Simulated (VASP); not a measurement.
CdS:

```
CELL_PARAMETERS angstrom
4.13700 0.00000 0.00000
-2.06850 3.58275 0.00000
0.00000 0.00000 6.71600
ATOMIC_POSITIONS crystal
Cd 0.33333 0.66667 0.00000
Cd 0.66667 0.33333 0.50000
S 0.33333 0.66667 0.37700
S 0.66667 0.33333 0.87700
```

```yaml
Program: VASP 6.6.1
Task: relaxation of cell and atoms
Functional: PBE
Potentials_or_basis: VASP PAW PBE potentials, release 64 (Cd, S)
Cutoff: 500 eV
k_mesh: 6 × 6 × 4
Occupations: gaussian, width 0.02 eV
Spin: no spin polarisation
```

At the start: pressure 3.0 GPa; volume 24.89 Å³/atom.

Task: How do energy, volume and symmetry change on relaxing?

Result: Over 10 steps the energy falls by 11.6 meV/atom and the volume is 26.17 Å³/atom (+5.1 %); space group P6_3mc (No. 186, to 0.1 Å) before and after.

The path:
```tsv
step	energy change (eV)	largest force (eV/Å)	pressure (GPa)	volume (Å³)
1	0.0000	0.0006	3.02	99.54
2	-0.0412	0.0037	-0.88	106.47
3	-0.0462	0.0028	0.01	104.66
4	-0.0462	0.0029	-0.05	104.76
5	-0.0462	0.0043	0.01	104.65
6	-0.0462	0.0043	0.01	104.65
7	-0.0462	0.0040	0.00	104.66
8	-0.0462	0.0032	0.00	104.68
9	-0.0462	0.0030	0.00	104.68
10	-0.0462	0.0010	0.00	104.66
```

Final structure:
```
Cd S
1.0
     4.20367    0.00000    0.00000
    -2.10184    3.64049    0.00000
     0.00000    0.00000    6.83930
Cd S
2 2
Direct
  0.33333 0.66667 0.00023
  0.66667 0.33333 0.50023
  0.33333 0.66667 0.37677
  0.66667 0.33333 0.87677
```

Time and hardware: the PBE cell relaxation behind this (4 atoms in its input) needed 7.1 min of wall time on one MPI rank of Intel Xeon 8481C. The command was `mpirun -np 1 vasp_std > vasp.out`. The host was shared with other jobs, which can slow a run.
